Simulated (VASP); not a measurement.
The system is Ti.

```
CELL_PARAMETERS angstrom
2.95000 0.00000 0.00000
-1.47500 2.55477 0.00000
0.00000 0.00000 4.68000
ATOMIC_POSITIONS crystal
Ti 0.33333 0.66667 0.25000
Ti 0.66667 0.33333 0.75000
```

```yaml
Program: VASP 6.6.1
Task: relaxation of cell and atoms
Functional: LDA
Potentials_or_basis: VASP PAW LDA potentials, release 64 (Ti_sv)
Cutoff: 600 eV
k_mesh: 18 × 18 × 10
Occupations: fermi-dirac, width 0.08 eV
Spin: no spin polarisation
```

At the start: pressure -9.8 GPa; volume 17.64 Å³/atom.

Question: Where does the relaxation end?

Answer: Over 5 steps the energy falls by 50.8 meV/atom and the volume is 16.09 Å³/atom (-8.8 %); space group P6_3/mmc (No. 194, to 0.1 Å) before and after.

Step by step:
| step | energy change (eV) | largest force (eV/Å) | pressure (GPa) | volume (Å³) |
| --- | --- | --- | --- | --- |
| 1 | 0.0000 | 0.0000 | -9.79 | 35.27 |
| 2 | -0.0408 | 0.0000 | 9.60 | 30.05 |
| 3 | -0.1016 | 0.0000 | -0.06 | 32.20 |
| 4 | -0.1016 | 0.0000 | 0.10 | 32.14 |
| 5 | -0.1016 | 0.0000 | 0.01 | 32.18 |

Final structure:
```cif
data_structure
_symmetry_space_group_name_H-M 'P 1'
_symmetry_Int_Tables_number 1
_cell_length_a 2.8626
_cell_length_b 2.8626
_cell_length_c 4.5345
_cell_angle_alpha 90.000
_cell_angle_beta 90.000
_cell_angle_gamma 120.000
_cell_volume 32.18
loop_
_atom_site_label
_atom_site_type_symbol
_atom_site_fract_x
_atom_site_fract_y
_atom_site_fract_z
_atom_site_occupancy
Ti1 Ti 0.33333 0.66667 0.25000 1
Ti2 Ti 0.66667 0.33333 0.75000 1
```

The LDA cell relaxation behind this (2 atoms in its input) took 5 min of wall time on one MPI rank of Intel Xeon Platinum 8488C (Sapphire Rapids). Launch command: `mpirun -np 1 vasp_std > vasp.out`. The host was shared, so the time is rough.
